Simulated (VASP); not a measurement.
Set up this calculation in VASP 6.6.1, as the native input.

```yaml
Task: relaxation of cell and atoms
Functional: BLYP
Dispersion: D3(BJ)
Potentials_or_basis: VASP PAW PBE potentials, release 64 (Ni)
Cutoff: 600 eV
k_mesh: 15 × 15 × 8
Occupations: fermi-dirac, width 0.15 eV
Spin: collinear spin, ferromagnetic start
Starting_moments: "[2.0, 2.0] μB"
Dipole_correction: no
Further_INCAR_settings: ALGO = Normal; EDIFF = 1e-07; IBRION = 2; EDIFFG = -0.01; NSW = 80; ISIF = 3
```

The structure of Ni lies in POSCAR:

```
Ni
1.0
    2.4480229000      0.0000000000      0.0000000000
   -1.2240114500      2.1200500200      0.0000000000
    0.0000000000      0.0000000000      4.0728075700
Ni
2
Direct
    0.3333333333      0.6666666667      0.2500000000
    0.6666666667      0.3333333333      0.7500000000
```

This isn't the form of Ni at room conditions, which is fcc.

One way to write it, as run:

INCAR

```
PREC     = Accurate       # precision mode
ENCUT    = 600            # plane-wave cutoff, eV
EDIFF    = 1E-7           # SCF threshold, eV
ISMEAR   = -1             # smearing method
SIGMA    = 0.15           # smearing width, eV
LREAL    = F              # projectors in reciprocal space
LASPH    = T              # aspherical terms in the spheres
NELM     = 150            # most SCF steps
ALGO     = Normal         # electronic algorithm
ISIF     = 3              # what is computed and relaxed
LWAVE    = F              # write WAVECAR
LCHARG   = F              # write CHGCAR
ISPIN    = 2              # spin polarisation
MAGMOM   = 2 2            # initial moments
LORBIT   = 11             # projections on sites
LMAXMIX  = 4              # l up to which the mixer works
GGA      = B5             # functional
ALDAX    = 1.0          
AGGAX    = 1.0          
AGGAC    = 1.0          
ALDAC    = 0.0          
IVDW     = 12             # dispersion correction
VDW_S6   = 1.0          
VDW_S8   = 2.6996       
VDW_A1   = 0.4298       
VDW_A2   = 4.2359       
IBRION   = 2              # ionic algorithm
NSW      = 80             # ionic steps
EDIFFG   = -0.01          # ionic threshold
```

KPOINTS

```
Automatic mesh
0
Gamma
  15 15 8
```

Potentials or basis: VASP PAW PBE potentials, release 64 (Ni).

The run is started by

```console
$ cat potpaw_PBE.64/Ni/POTCAR > POTCAR
$ mpirun -np 1 vasp_std > vasp.out
```

It gave:

* Relaxed volume: 10.60 Å³/atom
* Relaxed cell: a = 2.463 Å, b = 2.463 Å, c = 4.034 Å, α = 90.00°, β = 90.00°, γ = 120.00°
* Space group after relaxing (to 0.1 Å): P6_3/mmc (No. 194)
* Energy gained by relaxing: 1.3 meV/atom
* Ionic steps: 5
* Pressure after relaxing: 0.0 GPa
* Net moment: 1.10 μB per cell
* Site moments: Ni +0.55 μB
* Valence electrons inside the program's atomic spheres: Ni 9.40
* Dispersion energy per atom: -1.080 eV

Caveat: the dispersion term is far too large for a dense solid, which distorts pressure and volume; the PAW data sets were made with another functional, which shifts forces and pressure a little.

Wall time 3.4 min on 1 thread of Intel(R) Xeon(R) 6975P-C (Granite Rapids), on a shared host, peak memory 0.22 GiB.
